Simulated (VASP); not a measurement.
# Ti2W (P4/nmm) in VASP: relaxation of cell and atoms with PBE

Aim: the relaxation of cell and atoms of Ti2W with PBE.

All numbers are computed with VASP 6.6.1; they aren't measurements. Logs are shortened: lines on timing, memory, paths and dates and some standing lists are left out, and cuts for length are marked.

## Step 1: The cell of the first run

Symmetry: P4/nmm, No. 129, tetragonal system. The conventional cell has a = 3.733 Å, b = 3.733 Å, c = 7.515 Å, α = 90.00°, β = 90.00°, γ = 90.00°. Within 3.5 Å of Ti (site symmetry -4m2) lie 8 Ti at 2.64 to 3.33 Å and 4 W at 2.71 Å. Within 3.8 Å of Ti (site symmetry 4mm) lie 5 W at 2.75 to 2.79 Å and 12 Ti at 3.32 to 3.73 Å. W (site symmetry 4mm) has 9 Ti at 2.71 to 2.79 Å and 4 W at 3.73 Å within 3.8 Å.

## Step 2: Relaxation of cell and atoms, PBE

INCAR

```
SYSTEM = Ti2W
  PREC = Accurate
  ENCUT = 600
  EDIFF = 1E-6
  ISMEAR = 0
  SIGMA = 0.1
  LREAL = .False.
  LASPH = .True.
  NELM = 100
  ALGO = Fast
  ISIF = 3
  LWAVE = .False.
  LCHARG = .False.
  GGA = PE
  IBRION = 2
  NSW = 100
  EDIFFG = -0.01
```

KPOINTS

```
regular mesh
0
Gamma
  10 10 6
  0 0 0
```

POSCAR

```
Ti2W
1.0
    3.7327545623      0.0000000000      0.0000000000
    0.0000000000      3.7327545623      0.0000000000
    0.0000000000      0.0000000000      7.5152439524
Ti W
4 2
Direct
    0.0000000000      0.0000000000      0.0000000000
    0.5000000000      0.5000000000      0.0000000000
    0.0000000000      0.5000000000      0.3663287126
    0.5000000000      0.0000000000      0.6336712874
    0.0000000000      0.5000000000      0.7378497352
    0.5000000000      0.0000000000      0.2621502648
```

Potentials or basis: VASP PAW PBE potentials, release 64 (Ti_sv, W_sv).

On the command line:

```sh
$ cat potpaw_PBE.64/Ti_sv/POTCAR potpaw_PBE.64/W_sv/POTCAR > POTCAR
$ mpirun -np 1 vasp_std > vasp.out
```

OUTCAR:

```text
SYSTEM = Ti2W
   PREC = Accurate
   ENCUT = 600
   EDIFF = 1E-6
   ISMEAR = 0
   LREAL = .False.
   LASPH = .True.
   NELM = 100
   ISIF = 3
   GGA = PE
   IBRION = 2
   NSW = 100
   EDIFFG = -0.01

 ion  position               nearest neighbor table
   1  0.000  0.000  0.000-   2 2.64   2 2.64   2 2.64   2 2.64   5 2.71   6 2.71   6 2.71   5 2.71

   2  0.500  0.500  0.000-   1 2.64   1 2.64   1 2.64   1 2.64   6 2.71   6 2.71   5 2.71   5 2.71

   3  0.000  0.500  0.366-   6 2.75   6 2.75   6 2.75   6 2.75   5 2.79
   4  0.500  0.000  0.634-   5 2.75   5 2.75   5 2.75   5 2.75   6 2.79
   5  0.000  0.500  0.738-   1 2.71   2 2.71   1 2.71   2 2.71   4 2.75   4 2.75   4 2.75   4 2.75
                             3 2.79
   6  0.500  0.000  0.262-   1 2.71   2 2.71   2 2.71   1 2.71   3 2.75   3 2.75   3 2.75   3 2.75
                             4 2.79

  LATTYP: Found a simple tetragonal cell.
 ALAT       =     3.7327545623
 C/A-ratio  =     2.0133238945

  Lattice vectors:

 A1 = (   3.7327545623,   0.0000000000,   0.0000000000)
 A2 = (   0.0000000000,   3.7327545623,   0.0000000000)
 A3 = (   0.0000000000,   0.0000000000,   7.5152439524)

Analysis of symmetry for initial positions (statically):
=====================================================================
 Subroutine PRICEL returns:
 Original cell was already a primitive cell.

 Routine SETGRP: Setting up the symmetry group for a
 simple tetragonal supercell.

 Subroutine GETGRP returns: Found 16 space group operations
 (whereof  8 operations were pure point group operations)
 out of a pool of 16 trial point group operations.

The static configuration has the point symmetry D_2d.
 The point group associated with its full space group is D_4h.

Analysis of symmetry for dynamics (positions and initial velocities):
=====================================================================
 Subroutine PRICEL returns:
 Original cell was already a primitive cell.

 Routine SETGRP: Setting up the symmetry group for a
 simple tetragonal supercell.

 Subroutine GETGRP returns: Found 16 space group operations
 (whereof  8 operations were pure point group operations)
 out of a pool of 16 trial point group operations.

The dynamic configuration has the point symmetry D_2d.
 The point group associated with its full space group is D_4h.

 Subroutine INISYM returns: Found 16 space group operations
 (whereof  8 operations are pure point group operations),
 and found     1 'primitive' translations

----------------------------------------------------------------------------------------

                                     Primitive cell

  volume of cell :     104.7133

  direct lattice vectors                    reciprocal lattice vectors
     3.732754562  0.000000000  0.000000000     0.267898675  0.000000000  0.000000000
     0.000000000  3.732754562  0.000000000     0.000000000  0.267898675  0.000000000
     0.000000000  0.000000000  7.515243952     0.000000000  0.000000000  0.133062879

  length of vectors
     3.732754562  3.732754562  7.515243952     0.267898675  0.267898675  0.133062879

  position of ions in fractional coordinates (direct lattice)
     0.000000000  0.000000000  0.000000000
     0.500000000  0.500000000  0.000000000
     0.000000000  0.500000000  0.366328713
     0.500000000  0.000000000  0.633671287
     0.000000000  0.500000000  0.737849735
     0.500000000  0.000000000  0.262150265

  ion indices of the primitive-cell ions
   primitive index   ion index
                 1           1
                 2           2
                 3           3
                 4           4
                 5           5
                 6           6

----------------------------------------------------------------------------------------

 KPOINTS: regular mesh

Automatic generation of k-mesh.
 Grid dimensions read from file:
 generate k-points for:   10   10    6

 Generating k-lattice:

  Cartesian coordinates                     Fractional coordinates (reciprocal lattice)
     0.026789867  0.000000000  0.000000000     0.100000000  0.000000000  0.000000000
     0.000000000  0.026789867  0.000000000     0.000000000  0.100000000  0.000000000
     0.000000000  0.000000000  0.022177147     0.000000000  0.000000000  0.166666667

  Length of vectors
     0.026789867  0.026789867  0.022177147

  Shift w.r.t. Gamma in fractional coordinates (k-lattice)
     0.000000000  0.000000000  0.000000000

 Subroutine IBZKPT returns following result:
 ===========================================

 Found     84 irreducible k-points:

 Following reciprocal coordinates:
            Coordinates               Weight
  0.000000  0.000000  0.000000      1.000000
  0.100000  0.000000  0.000000      4.000000
  0.200000  0.000000  0.000000      4.000000
  0.300000  0.000000  0.000000      4.000000
  0.400000  0.000000  0.000000      4.000000
  0.500000  0.000000  0.000000      2.000000
[... 16 lines left out ...]
  0.100000  0.000000  0.166667      8.000000
  0.200000  0.000000  0.166667      8.000000
 [... further k-points ...]
   k-points           NKPTS =     84   k-points in BZ     NKDIM =     84   number of bands    NBANDS=     45
   number of dos      NEDOS =    301   number of ions     NIONS =      6
   total plane-waves  NPLWV =  54000
   dimension x,y,z NGX =    30 NGY =   30 NGZ =   60
   dimension x,y,z NGXF=    60 NGYF=   60 NGZF=  120
   ions per type =               4   2
   NGX,Y,Z   is equivalent  to a cutoff of  13.36, 13.36, 13.27 a.u.
   NGXF,Y,Z  is equivalent  to a cutoff of  26.72, 26.72, 26.55 a.u.
 SYSTEM =  Ti2W
   PREC   = accura    normal or accurate (medium, high low for compatibility)
   ISTART =      0    job   : 0-new  1-cont  2-samecut
   ICHARG =      2    charge: 1-file 2-atom 10-const
   ISPIN  =      1    spin polarized calculation?
   LNONCOLLINEAR =      F non collinear calculations
   LSORBIT =      F    spin-orbit coupling
   LASPH  =      T    aspherical Exc in radial PAW
   ENCUT  =  600.0 eV  44.10 Ry    6.64 a.u.   7.46  7.46 15.01*2*pi/ulx,y,z
   NELM   =    100;   NELMIN=  2; NELMDL= -5     # of ELM steps
   EDIFF  = 0.1E-05   stopping-criterion for ELM
   LREAL  =      F    real-space projection
   EDIFFG = -.1E-01   stopping-criterion for IOM
   NSW    =    100    number of steps for IOM
   IBRION =      2    ionic relax: 0-MD 1-quasi-New 2-CG
   NFREE  =      1    steps in history (QN), initial steepest desc. (CG)
   ISIF   =      3    stress and relaxation
   ISYM   =      2    0-nonsym 1-usesym 2-fastsym
   POTIM  = 0.5000    time-step for ionic-motion
   TEBEG  =    0.0;   TEEND  =   0.0 temperature during run
   PSTRESS=    0.0 pullay stress
   NELECT =      76.0000    total number of electrons
   NUPDOWN=      -1.0000    fix difference up-down
   EMIN   =  10.00;   EMAX   =-10.00  energy-range for DOS
   EFERMI =   0.00;   METHOD = LEGACY
   ISMEAR =     0;   SIGMA  =   0.10  broadening in eV -4-tet -1-fermi 0-gaus
   EFERMI_NEDOS =   21; number of points for ismear=-14 and -15
   IALGO  =     68    algorithm
   IMIX   =      4    mixing-type and parameters
     AMIX     =   0.40;   BMIX     =  1.00
     AMIX_MAG =   1.60;   BMIX_MAG =  1.00
  volume/ion in A,a.u.               =      17.45       117.77
  Fermi-wavevector in a.u.,A,eV,Ry     =   1.471224  2.780210 29.449799  2.164499
  Thomas-Fermi vector in A             =   2.586385
   LORBIT       =      0    0 simple, 1 ext, 2 COOP (PROOUT), +10 PAW based schemes
   GGA     = PE    functional components
   LHFCALC =     F    Hartree Fock is set to
   AEXX    =    0.0000 exact exchange contribution
   IVDW    =     0    specifies the selected vdW correction
   LEPSILON=     F    determine dielectric tensor
   LRPA    =     F    only Hartree local field effects (RPA)
 conjugate gradient relaxation of ions
 non-spin polarized calculation
 RMM-DIIS sequential band-by-band and
 Gauss-broadening in eV      SIGMA  =   0.10
  energy-cutoff  :      600.00
  volume of cell :      104.71
 maximum number of plane-waves:      3542
 NGX is ok and might be reduce to    30

--------------------------------------- Ionic step        1  -------------------------------------------

 number of electron      75.9999979 magnetization

 Free energy of the ion-electron system (eV)
  ---------------------------------------------------
  ext. energy  EPLUGINS =         0.00000000
  ---------------------------------------------------
  free energy    TOTEN  =       -55.06392322 eV

  energy without entropy =      -55.01826170  energy(sigma->0) =      -55.04109246

------------------------ aborting loop because EDIFF is reached ----------------------------------------

  FORCE on cell =-STRESS in cart. coord.  units (eV):
  Direction    XX          YY          ZZ          XY          YZ          ZX
  --------------------------------------------------------------------------------------
  -------------------------------------------------------------------------------------
  Total        0.0362189      0.0362189     -0.4040935      0.0000000      0.0000000     -0.0000000
  in kB        0.5541709      0.5541709     -6.1828758      0.0000000      0.0000000     -0.0000000
  external PRESSURE =      -1.6915113 kB  Pullay stress =       0.0000000 kB

 VOLUME and BASIS-vectors are now :
 -----------------------------------------------------------------------------
  energy-cutoff  :      600.00
  volume of cell :      104.71
      direct lattice vectors                 reciprocal lattice vectors
     3.732754562  0.000000000  0.000000000     0.267898675  0.000000000  0.000000000
     0.000000000  3.732754562  0.000000000     0.000000000  0.267898675  0.000000000
     0.000000000  0.000000000  7.515243952     0.000000000  0.000000000  0.133062879
[... 281 lines left out ...]
 POSITION                                       TOTAL-FORCE (eV/Angst)
 -----------------------------------------------------------------------------------
      3.74561      0.00000      0.00000        -0.000000      0.000000      0.000000
      1.87281      1.87281      0.00000         0.000000     -0.000000      0.000000
      3.74561      1.87281      2.71852        -0.000000     -0.000000      0.000780
      1.87281     -0.00000      4.74821         0.000000      0.000000     -0.000780
     -0.00000      1.87281      5.50223        -0.000000     -0.000000      0.022380
      1.87281     -0.00000      1.96451         0.000000      0.000000     -0.022380
 -----------------------------------------------------------------------------------
    total drift:                                0.000000      0.000000      0.000000

  FREE ENERGIE OF THE ION-ELECTRON SYSTEM (eV)
  ---------------------------------------------------
  free  energy   TOTEN  =       -55.0656931522 eV

  energy  without entropy=      -55.0191625577  energy(sigma->0) =      -55.04242785

--------------------------------------- Ionic step        9  -------------------------------------------

 number of electron      75.9999981 magnetization

 Free energy of the ion-electron system (eV)
  ---------------------------------------------------
  ext. energy  EPLUGINS =         0.00000000
  ---------------------------------------------------
  free energy    TOTEN  =       -55.06583708 eV

  energy without entropy =      -55.01933678  energy(sigma->0) =      -55.04258693

 E-fermi :   8.6558     XC(G=0): -11.9595

 val. band max:        8.6519825532   @ k =   0.2000   0.1000   0.0000
 cond. band min:       8.6570695632   @ k =   0.5000   0.2000   0.3333
 fundamental gap:      0.0050870099
 Fermi energy:         8.6557773918

 k-point     1 :       0.0000    0.0000    0.0000
  band No.  band energies     occupation
      1     -64.7110      2.00000
      2     -64.7108      2.00000
      3     -48.1622      2.00000
      4     -48.1471      2.00000
      5     -48.0515      2.00000
      6     -47.8179      2.00000
[... 1141 lines left out ...]
     44      10.4378      0.00000
     45      10.5243      0.00000

 [... further k-points ...]

------------------------ aborting loop because EDIFF is reached ----------------------------------------

  FORCE on cell =-STRESS in cart. coord.  units (eV):
  Direction    XX          YY          ZZ          XY          YZ          ZX
  --------------------------------------------------------------------------------------
  -------------------------------------------------------------------------------------
  Total       -0.0022161     -0.0022161     -0.0214248      0.0000000      0.0000000      0.0000000
  in kB       -0.0339446     -0.0339446     -0.3281747      0.0000000      0.0000000      0.0000000
  external PRESSURE =      -0.1320213 kB  Pullay stress =       0.0000000 kB

 VOLUME and BASIS-vectors are now :
 -----------------------------------------------------------------------------
  energy-cutoff  :      600.00
  volume of cell :      104.60
      direct lattice vectors                 reciprocal lattice vectors
     3.743221886  0.000000000  0.000000000     0.267149539  0.000000000  0.000000000
     0.000000000  3.743221886  0.000000000    -0.000000000  0.267149539  0.000000000
    -0.000000000 -0.000000000  7.465022526    -0.000000000  0.000000000  0.133958069

 POSITION                                       TOTAL-FORCE (eV/Angst)
 -----------------------------------------------------------------------------------
     -0.00000      0.00000      0.00000        -0.000000     -0.000000      0.000000
      1.87161      1.87161      0.00000        -0.000000      0.000000      0.000000
     -0.00000      1.87161      2.71965         0.000000      0.000000     -0.005264
      1.87161     -0.00000      4.74537        -0.000000     -0.000000      0.005264
     -0.00000      1.87161      5.50238        -0.000000     -0.000000      0.003951
      1.87161     -0.00000      1.96265         0.000000      0.000000     -0.003951
 -----------------------------------------------------------------------------------
    total drift:                                0.000000      0.000000      0.000000

  FREE ENERGIE OF THE ION-ELECTRON SYSTEM (eV)
  ---------------------------------------------------
  free  energy   TOTEN  =       -55.0658370771 eV

  energy  without entropy=      -55.0193367799  energy(sigma->0) =      -55.04258693

 reached required accuracy - stopping structural energy minimisation
```

It took 1.8 h on 1 thread of Oxide Virtual Turin-like, shared host; peak memory 0.49 GiB.

What came out:

| Property | Result |
| --- | --- |
| Free energy | -55.0658 eV |
| Relaxed volume | 17.43 Å³/atom |
| Relaxed cell | a = 3.743 Å, b = 3.743 Å, c = 7.465 Å, α = 90.00°, β = 90.00°, γ = 90.00° |
| Space group after relaxing (to 0.1 Å) | P4/nmm (No. 129) |
| Energy gained by relaxing | 0.3 meV/atom |
| Ionic steps | 9 |
| Pressure after relaxing | 0.0 GPa |
| Largest force after relaxing | 0.005 eV/Å |
| Band gap on the k mesh | zero (bands 38 and 39 overlap by 0.81 eV) |

Forces on the atoms (eV/Å):
```
Ti   0.000  0.000  0.000
Ti   0.000  0.000  0.000
Ti   0.000  0.000 -0.005
Ti   0.000  0.000  0.005
W    0.000  0.000  0.004
W    0.000  0.000 -0.004
```

The path:
| step | energy change (eV) | largest force (eV/Å) | pressure (GPa) | volume (Å³) |
| --- | --- | --- | --- | --- |
| 1 | 0.0000 | 0.0397 | -0.17 | 104.71 |
| 2 | -0.0008 | 0.0292 | 0.30 | 104.43 |
| 3 | -0.0008 | 0.0389 | 0.23 | 104.46 |
| 4 | -0.0013 | 0.0354 | -0.08 | 104.69 |
| 5 | -0.0013 | 0.0344 | -0.07 | 104.70 |
| 6 | -0.0015 | 0.0280 | -0.02 | 104.65 |
| 7 | -0.0019 | 0.0072 | 0.11 | 104.52 |
| 8 | -0.0018 | 0.0224 | -0.23 | 104.76 |
| 9 | -0.0019 | 0.0053 | -0.01 | 104.60 |

Final structure:
```yaml
crystal:
  lattice:
    - [3.74322, 0.00000, 0.00000]
    - [0.00000, 3.74322, 0.00000]
    - [0.00000, 0.00000, 7.46502]
  atoms:
    - { symbol: Ti, position: [0.00000, 0.00000, 0.00000] }
    - { symbol: Ti, position: [0.50000, 0.50000, 0.00000] }
    - { symbol: Ti, position: [0.00000, 0.50000, 0.36432] }
    - { symbol: Ti, position: [0.50000, 0.00000, 0.63568] }
    - { symbol: W, position: [0.00000, 0.50000, 0.73709] }
    - { symbol: W, position: [0.50000, 0.00000, 0.26291] }
```

Caveat: spin-orbit coupling is left out, which moves the levels of the heavy elements.
